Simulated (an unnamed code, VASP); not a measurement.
**One calculation of LiF, two programs**

POSCAR

```
LiF
1.0
   -0.0428922109      2.1017183363      2.1017183363
    2.1017183363     -0.0428922109      2.1017183363
    2.1017183363      2.1017183363     -0.0428922109
Li F
1 1
Direct
   -0.0020425272     -0.0020425272     -0.0020425272
    0.2520425272      0.2520425272      0.2520425272
```

Contents of INCAR.step1:

```
ALGO     = Normal         # electronic algorithm
EDIFF    = 1E-4           # SCF threshold, eV
ENCUT    = 520            # plane-wave cutoff, eV
GGA      = PE             # functional
ISMEAR   = 0              # smearing method
LASPH    = True           # aspherical terms in the spheres
LCHARG   = False          # write CHGCAR
LREAL    = False          # projectors in reciprocal space
LWAVE    = True           # write WAVECAR
NBANDS   = 12             # bands
NELM     = 80             # most SCF steps
PREC     = Accurate       # precision mode
SIGMA    = 0.01           # smearing width, eV
```

INCAR.step2

```
ALGO     = Normal         # electronic algorithm
EDIFF    = 1E-6           # SCF threshold, eV
ENCUT    = 520            # plane-wave cutoff, eV
ISIF     = 2              # what is computed and relaxed
ISMEAR   = 0              # smearing method
ISTART   = 1            
LASPH    = True           # aspherical terms in the spheres
LCHARG   = False          # write CHGCAR
LMIXTAU  = True         
LREAL    = False          # projectors in reciprocal space
LWAVE    = False          # write WAVECAR
METAGGA  = R2SCAN         # meta-GGA
NBANDS   = 12             # bands
NELM     = 80             # most SCF steps
PREC     = Accurate       # precision mode
SIGMA    = 0.01           # smearing width, eV
```

Contents of KPOINTS:

```
k-points
0
Gamma
  10 10 10
```

Input for the unnamed code:

```yaml
crystal:
  lattice:
    - [-0.0428922109, 2.1017183363, 2.1017183363]
    - [2.1017183363, -0.0428922109, 2.1017183363]
    - [2.1017183363, 2.1017183363, -0.0428922109]
  atoms:
    - { symbol: Li, position: [-0.0020425272, -0.0020425272, -0.0020425272] }
    - { symbol: F, position: [0.2520425272, 0.2520425272, 0.2520425272] }
kpoints:
  mp_grid: { grid: [10, 10, 10] }
  band_path:
    path:
      - [0.0, 0.0, 0.0]
      - [-0.5, -0.5, 0.0]
      - [-0.375, -0.375, 0.25]
      - [-0.375, 0.0, 0.375]
      - [0.0, 0.0, 0.5]
      - [-0.5, -0.25, 0.25]
    npoints: 1
hamiltonian:
  xc: r2scan
scf:
  occupations: { method: fixed }
  n_extra_bands: 4
output:
  forces: true
  stress: true
  eigenvalues: true
```

Change from the starting cell: shear_111 strain -3.0%.

Alike in both runs: task single point; functional r2SCAN; k mesh 10 × 10 × 10; no spin polarisation.

|  | VASP | unnamed code |
| --- | --- | --- |
| version | VASP 6.6.1 | unnamed code |
| potentials or method | VASP PAW PBE potentials, release 64 (Li_sv, F) | plane waves, PAW |
| plane-wave cutoff (eV) | 520 | 500 |
| occupations | gaussian, width 0.01 eV | fixed |
| valence electrons in the cell | 10 | 10 |

```csv
,VASP,unnamed code,unnamed code less VASP
gap on the k mesh at the Fermi level (eV),8.83,8.76,-0.074
rms of the force components (eV/Å),0.005,0.003,-0.0023
```

VASP's potentials were made for PBE, not for r2SCAN. Atom by atom the forces differ by 0.008 eV/Å (rms over components).

Noted on VASP's run: the cutoff is under 1.25 times that of the potentials, so the pressure is a little rough.
